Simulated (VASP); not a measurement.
Here is a VASP 6.6.1 calculation.

The input INCAR:

```
SYSTEM = CoO
PREC     = Accurate       ! precision mode
ENCUT    = 600            ! plane-wave cutoff, eV
EDIFF    = 1E-6           ! SCF threshold, eV
ISMEAR   = 0              ! smearing method
SIGMA    = 0.1            ! smearing width, eV
LREAL    = .False.        ! projectors in reciprocal space
LASPH    = .True.         ! aspherical terms in the spheres
NELM     = 80             ! most SCF steps
ALGO     = Normal         ! electronic algorithm
ISIF     = 3              ! what is computed and relaxed
LWAVE    = .False.        ! write WAVECAR
LCHARG   = .False.        ! write CHGCAR
GGA      = PS             ! functional
IBRION   = 2              ! ionic algorithm
NSW      = 80             ! ionic steps
EDIFFG   = -0.01          ! ionic threshold
```

The input KPOINTS:

```
Automatic mesh
0
Gamma
  18 18 18
  0 0 0
```

Contents of POSCAR:

```
CoO
1.0
    1.5054695445      0.8691832468      2.4399269062
   -1.5054695445      0.8691832468      2.4399269062
    0.0000000000     -1.7383664936      2.4399269062
Co O
1 1
Direct
    0.0000000000      0.0000000000      0.0000000000
    0.5000000000      0.5000000000      0.5000000000
```

Potentials or basis: VASP PAW PBE potentials, release 64 (Co, O).

Command:

```sh
$ cat potpaw_PBE.64/Co/POTCAR potpaw_PBE.64/O/POTCAR > POTCAR
$ mpirun -np 1 vasp_std > vasp.out
```

**Question.** Predict the space group after relaxing (to 0.1 Å).

**Answer.** Fm-3m (No. 225).

**Question.** Estimate the relaxed volume.

**Answer.** 8.22 Å³/atom.

**Question.** Predict the band gap on the k mesh.

**Answer.** Zero (an odd number of electrons rules out a gap without spin polarisation).

**Question.** Estimate the relaxed cell.

**Answer.** a = 2.851 Å, b = 2.851 Å, c = 2.851 Å, α = 60.11°, β = 60.11°, γ = 60.11°.

The path:
```
step  energy change (eV)  largest force (eV/Å)  pressure (GPa)  volume (Å³)
   1              0.0000                0.0000          -27.62        19.16
   2             -0.1402                0.0000           31.19        14.93
   3             -0.2730                0.0000           -0.41        16.45
   4             -0.2730                0.0000            0.38        16.40
   5             -0.2730                0.0000           -0.24        16.45
   6             -0.2731                0.0000           -0.08        16.43
   7             -0.2731                0.0000            0.06        16.43
   8             -0.2731                0.0000           -0.03        16.43
```

Caveat: the PAW data sets were made with another functional, which shifts forces and pressure a little; an odd number of electrons without spin polarisation forces a metal; a magnetic or distorted state may lie lower; the run has no spin polarisation; semilocal functionals often make such compounds metallic where correlation or magnetic order opens a gap, which also shifts bond lengths. With open d or f shells a metallic result of PBEsol can be an artefact of self-interaction; +U or a hybrid may open a gap.

The PBEsol cell relaxation behind this (2 atoms in its input) took 4.9 min (wall time) on one MPI rank of Intel Xeon 6975P-C (Granite Rapids). The host was shared, so the time is rough.
